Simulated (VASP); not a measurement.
# Si2Ge3 (P4/mmm) in VASP: further runs, part 2 of 2

VASP 6.6.1. Earlier steps stand in the parts before.

### 6 Relaxation of cell and atoms, PBE

Input file INCAR:

```
SYSTEM = Si2Ge3
ALGO = Normal ; EDIFF = 1E-6
EDIFFG = -0.04 ; ENCUT = 600
GGA = PE ; IBRION = 2
ISIF = 3 ; ISMEAR = 0
LASPH = .TRUE. ; LCHARG = .FALSE.
LREAL = .FALSE. ; LWAVE = .FALSE.
NELM = 100 ; NSW = 90
PREC = Accurate ; SIGMA = 0.1
```

Input file KPOINTS:

```
k-points
0
G
  6 6 2
  0 0 0
```

Input file POSCAR:

```
Si2Ge3
1.0
    3.4898853602      0.0000000000      0.0000000000
    0.0000000000      3.4898853602      0.0000000000
    0.0000000000      0.0000000000      7.8882439886
Si Ge
2 3
Direct
    0.0000000000      0.0000000000      0.6504181704
    0.0000000000      0.0000000000      0.3495818296
    0.5000000000      0.5000000000      0.2380657733
    0.5000000000      0.5000000000      0.7619342267
    0.0000000000      0.0000000000      0.0000000000
```

Potentials or basis: VASP PAW PBE potentials, release 64 (Si, Ge_d).

Run with:

```bash
> cat potpaw_PBE.64/Si/POTCAR potpaw_PBE.64/Ge_d/POTCAR > POTCAR
> mpirun -np 1 vasp_std > vasp.out
```

It took 23 min on 1 thread of AMD EPYC, shared host; peak memory 0.22 GiB.

The run converged. Its results:

```
Free energy                           : -22.3276 eV
Relaxed volume                        : 18.94 Å³/atom
Relaxed cell                          : a = 3.419 Å, b = 3.419 Å, c = 8.104 Å, α = 90.00°, β = 90.00°, γ = 90.00°
Space group after relaxing (to 0.1 Å) : P4/mmm (No. 123)
Energy gained by relaxing             : 4.9 meV/atom
Ionic steps                           : 17
Pressure after relaxing               : 0.1 GPa
Largest force after relaxing          : 0.038 eV/Å
Band gap on the k mesh                : zero (bands 25 and 26 overlap by 4.67 eV)
```

Forces in eV/Å, atoms in the order of the input:
```
Si   0.000  0.000  0.038
Si   0.000  0.000 -0.038
Ge   0.000  0.000  0.004
Ge   0.000  0.000 -0.004
Ge   0.000  0.000  0.000
```

The path:
```
step  energy change (eV)  largest force (eV/Å)  pressure (GPa)  volume (Å³)
   1              0.0000                0.0593           -0.77        96.07
   2             -0.0066                0.0756            0.20        94.79
   3             -0.0066                0.0834            0.55        94.37
   4             -0.0067                0.0803            0.50        94.53
   5             -0.0107                0.0765            0.19        94.81
   6             -0.0149                0.0898           -0.08        95.19
   7             -0.0074                0.1641           -0.43        95.95
   8             -0.0157                0.1120           -0.25        95.35
   9             -0.0176                0.1287            0.07        95.01
  10             -0.0176                0.1285            0.03        95.04
  11             -0.0199                0.0941            0.00        95.00
  12             -0.0205                0.1751           -0.02        94.96
  13             -0.0216                0.1584            0.03        94.93
  14             -0.0238                0.1128           -0.10        94.84
  15             -0.0220                0.0835           -0.04        94.66
  16             -0.0242                0.0878           -0.07        94.79
  17             -0.0246                0.0382            0.13        94.72
```

Final structure:
```yaml
crystal:
  lattice:
    - [3.41868, 0.00000, 0.00000]
    - [0.00000, 3.41868, 0.00000]
    - [0.00000, 0.00000, 8.10437]
  atoms:
    - { symbol: Si, position: [0.00000, 0.00000, 0.64669] }
    - { symbol: Si, position: [0.00000, 0.00000, 0.35331] }
    - { symbol: Ge, position: [0.50000, 0.50000, 0.23099] }
    - { symbol: Ge, position: [0.50000, 0.50000, 0.76901] }
    - { symbol: Ge, position: [0.00000, 0.00000, 0.00000] }
```

Levels at points of the mesh, in eV from the Fermi level:
| k point | band 22 | band 23 | band 24 | band 25 | band 26 | band 27 | band 28 | band 29 |
| --- | --- | --- | --- | --- | --- | --- | --- | --- |
| (0.00, 0.00, 0.00) | -1.05 | 0.03 | 0.03 | 0.17 | 0.34 | 2.42 | 2.67 | 2.67 |
| (0.50, 0.00, 0.00) | -2.05 | -0.30 | -0.14 | 1.19 | 1.70 | 2.33 | 2.84 | 3.37 |
| (0.50, 0.50, 0.00) | -5.34 | -4.28 | -4.28 | -1.65 | -1.65 | -0.91 | 0.02 | 1.40 |
| (0.00, 0.00, 0.50) | -0.64 | -0.64 | -0.61 | -0.61 | 1.13 | 2.76 | 3.59 | 3.59 |
| (0.50, 0.00, 0.50) | -3.61 | -2.22 | 1.95 | 2.52 | 2.54 | 2.59 | 2.64 | 3.41 |
| (0.50, 0.50, 0.50) | -4.97 | -4.97 | -3.49 | -2.57 | -0.64 | -0.64 | -0.16 | 0.87 |

Caveat: the k points lie up to 0.39 Å⁻¹ apart in the final cell, too coarse for converged energies and pressures of a metal.

### 7 Single point, PBE

This run uses another cell than the first one, of 19.03 Å³/atom.

Input file INCAR:

```
SYSTEM = Si2Ge3
  ALGO = Normal
  EDIFF = 1E-6
  ENCUT = 520
  GGA = PE
  ISIF = 2
  ISMEAR = 0
  LASPH = .True.
  LCHARG = .True.
  LELF = .True.
  LREAL = .False.
  LVHAR = .True.
  LWAVE = .False.
  NBANDS = 33
  NELM = 60
  PREC = Accurate
  SIGMA = 0.1
```

Input file KPOINTS:

```
k-points
0
Gamma
  12 12 6
  0 0 0
```

Input file POSCAR:

```
Si2Ge3
1.0
    3.4078624809      0.0000000000      0.0000000000
    0.0000000000      3.4078624809      0.0000000000
    0.0000000000      0.0000000000      8.1929339654
Si Ge
2 3
Direct
    0.0000000000      0.0000000000      0.6447453412
    0.0000000000      0.0000000000      0.3552546588
    0.5000000000      0.5000000000      0.2347596117
    0.5000000000      0.5000000000      0.7652403883
    0.0000000000      0.0000000000      0.0000000000
```

Potentials or basis: VASP PAW PBE potentials, release 64 (Si, Ge_d).

Run with:

```bash
> cat potpaw_PBE.64/Si/POTCAR potpaw_PBE.64/Ge_d/POTCAR > POTCAR
> mpirun -np 1 vasp_std > vasp.out
```

OUTCAR:

```text
SYSTEM = Si2Ge3
   EDIFF = 1E-6
   ENCUT = 520
   GGA = PE
   ISIF = 2
   ISMEAR = 0
   LASPH = .True.
   LREAL = .False.
   NELM = 60
   PREC = Accurate

 ion  position               nearest neighbor table
   1  0.000  0.000  0.645-   2 2.37   4 2.60   4 2.60   4 2.60   4 2.60   5 2.91
   2  0.000  0.000  0.355-   1 2.37   3 2.60   3 2.60   3 2.60   3 2.60   5 2.91
   3  0.500  0.500  0.235-   2 2.60   2 2.60   2 2.60   2 2.60
   4  0.500  0.500  0.765-   1 2.60   1 2.60   1 2.60   1 2.60
   5  0.000  0.000  0.000-   1 2.91   2 2.91

  LATTYP: Found a simple tetragonal cell.
 ALAT       =     3.4078624809
 C/A-ratio  =     2.4041269304

  Lattice vectors:

 A1 = (   3.4078624809,   0.0000000000,   0.0000000000)
 A2 = (   0.0000000000,   3.4078624809,   0.0000000000)
 A3 = (   0.0000000000,   0.0000000000,   8.1929339654)

Analysis of symmetry for initial positions (statically):
=====================================================================
 Subroutine PRICEL returns:
 Original cell was already a primitive cell.

 Routine SETGRP: Setting up the symmetry group for a
 simple tetragonal supercell.

 Subroutine GETGRP returns: Found 16 space group operations
 (whereof 16 operations were pure point group operations)
 out of a pool of 16 trial point group operations.

The static configuration has the point symmetry D_4h.

Analysis of symmetry for dynamics (positions and initial velocities):
=====================================================================
 Subroutine PRICEL returns:
 Original cell was already a primitive cell.

 Routine SETGRP: Setting up the symmetry group for a
 simple tetragonal supercell.

 Subroutine GETGRP returns: Found 16 space group operations
 (whereof 16 operations were pure point group operations)
 out of a pool of 16 trial point group operations.

The dynamic configuration has the point symmetry D_4h.

 Subroutine INISYM returns: Found 16 space group operations
[... 123 lines left out ...]
     AMIX_MAG =   1.60;   BMIX_MAG =  1.00
  volume/ion in A,a.u.               =      19.03       128.42
  Fermi-wavevector in a.u.,A,eV,Ry     =   1.321084  2.496486 23.745730  1.745262
  Thomas-Fermi vector in A             =   2.450863
   LORBIT       =      0    0 simple, 1 ext, 2 COOP (PROOUT), +10 PAW based schemes
   GGA     = PE    functional components
   LHFCALC =     F    Hartree Fock is set to
   AEXX    =    0.0000 exact exchange contribution
   IVDW    =     0    specifies the selected vdW correction
   LEPSILON=     F    determine dielectric tensor
   LRPA    =     F    only Hartree local field effects (RPA)
 non-spin polarized calculation
 Gauss-broadening in eV      SIGMA  =   0.10
  energy-cutoff  :      520.00
  volume of cell :       95.15
 maximum number of plane-waves:      2582
 NGX is ok and might be reduce to    28

 number of electron      50.0000034 magnetization

 Free energy of the ion-electron system (eV)
  ---------------------------------------------------
  ext. energy  EPLUGINS =         0.00000000
  ---------------------------------------------------
  free energy    TOTEN  =       -22.30987367 eV

  energy without entropy =      -22.29928549  energy(sigma->0) =      -22.30457958

 E-fermi :   6.5120     XC(G=0): -10.6636

 val. band max:        6.5101477165   @ k =   0.0833   0.0000   0.5000
 cond. band min:       6.5160478987   @ k =   0.4167   0.2500   0.5000
 fundamental gap:      0.0059001822
 Fermi energy:         6.5119583332

 k-point     1 :       0.0000    0.0000    0.0000
  band No.  band energies     occupation
      1     -18.2626      2.00000
      2     -18.2567      2.00000
      3     -18.2467      2.00000
      4     -18.2467      2.00000
      5     -18.2305      2.00000
      6     -17.9477      2.00000
[... 853 lines left out ...]
     32      11.0937      0.00000
     33      11.7243      0.00000

 [... further k-points ...]

------------------------ aborting loop because EDIFF is reached ----------------------------------------

  FORCE on cell =-STRESS in cart. coord.  units (eV):
  Direction    XX          YY          ZZ          XY          YZ          ZX
  --------------------------------------------------------------------------------------
  -------------------------------------------------------------------------------------
  Total       -0.0085782     -0.0085782     -0.0135651      0.0000000     -0.0000000      0.0000000
  in kB       -0.1444446     -0.1444446     -0.2284183      0.0000000     -0.0000000      0.0000000
  external PRESSURE =      -0.1724358 kB  Pullay stress =       0.0000000 kB

 VOLUME and BASIS-vectors are now :
 -----------------------------------------------------------------------------
  energy-cutoff  :      520.00
  volume of cell :       95.15
      direct lattice vectors                 reciprocal lattice vectors
     3.407862481  0.000000000  0.000000000     0.293439071  0.000000000  0.000000000
     0.000000000  3.407862481  0.000000000     0.000000000  0.293439071  0.000000000
     0.000000000  0.000000000  8.192933965     0.000000000  0.000000000  0.122056397

 POSITION                                       TOTAL-FORCE (eV/Angst)
 -----------------------------------------------------------------------------------
      0.00000      0.00000      5.28236         0.000000      0.000000     -0.013509
      0.00000      0.00000      2.91058         0.000000      0.000000      0.013509
      1.70393      1.70393      1.92337        -0.000000      0.000000     -0.002915
      1.70393      1.70393      6.26956         0.000000     -0.000000      0.002915
      0.00000      0.00000      0.00000         0.000000      0.000000      0.000000
 -----------------------------------------------------------------------------------
    total drift:                                0.000000      0.000000     -0.000000

  FREE ENERGIE OF THE ION-ELECTRON SYSTEM (eV)
  ---------------------------------------------------
  free  energy   TOTEN  =       -22.3098736659 eV

  energy  without entropy=      -22.2992854941  energy(sigma->0) =      -22.30457958
```

Run time: 13 min. Hardware: 1 thread of AMD EPYC, shared host; peak memory 0.36 GiB.

What came out:

```
Free energy            : -22.3099 eV
Pressure               : 0.0 GPa
Largest force          : 0.014 eV/Å
Band gap on the k mesh : zero (bands 25 and 26 overlap by 4.63 eV)
```

Forces in eV/Å, atoms in the order of the input:
```
Si   0.000  0.000 -0.014
Si   0.000  0.000  0.014
Ge   0.000  0.000 -0.003
Ge   0.000  0.000  0.003
Ge   0.000  0.000  0.000
```

### 8 Summary

| task | cell | k mesh | cutoff (eV) | gap on the mesh (eV) | pressure (GPa) | relaxed volume (Å³/atom) | largest force (eV/Å) |
| --- | --- | --- | --- | --- | --- | --- | --- |
| single point | a = 3.490, b = 3.490, c = 7.888 Å, 5 atoms, atomic positions A | 4 × 4 × 4 | 520 | none | 0.0 | - | 0.02 |
| single point | a = 4.011, b = 4.011, c = 6.443 Å, 5 atoms, atomic positions B | 4 × 4 × 4 | 520 | none | 94.2 | - | 65.08 |
| single point | a = 3.418, b = 3.418, c = 8.084 Å, 5 atoms, atomic positions C | 6 × 6 × 2 | 520 | none | 0.2 | - | 0.01 |
| relaxation of cell and atoms | relaxed from a = 4.011, b = 4.011, c = 6.443 Å, 5 atoms, atomic positions B | 4 × 4 × 4 | 600 | none | 0.0 | 18.71 | 0.03 |
| relaxation of cell and atoms | relaxed from a = 3.490, b = 3.490, c = 7.888 Å, 5 atoms, atomic positions A | 6 × 6 × 2 | 600 | none | 0.1 | 18.94 | 0.04 |
| single point | a = 3.408, b = 3.408, c = 8.193 Å, 5 atoms, atomic positions D | 12 × 12 × 6 | 520 | none | 0.0 | - | 0.01 |

Alike in all rows: level PBE; potentials or basis VASP PAW PBE potentials, release 64 (Si, Ge_d); no spin polarisation; smearing gaussian 0.1 eV.

Caveats: some runs use coarse meshes; atoms lie so close that the PAW spheres overlap strongly, which falsifies energies and pressures (at least some runs); forces of over 1 eV/Å act on the atoms, so gaps and moduli don't describe the material at rest (at least some runs); a cell axis changed by over 15 % at a fixed basis, so the end point is rough (at least some runs).

Total energies depend on the potentials used, so only differences within one code and one set of settings carry meaning.

The gap in the log of VASP goes by the Fermi energy; the results here count the filled bands.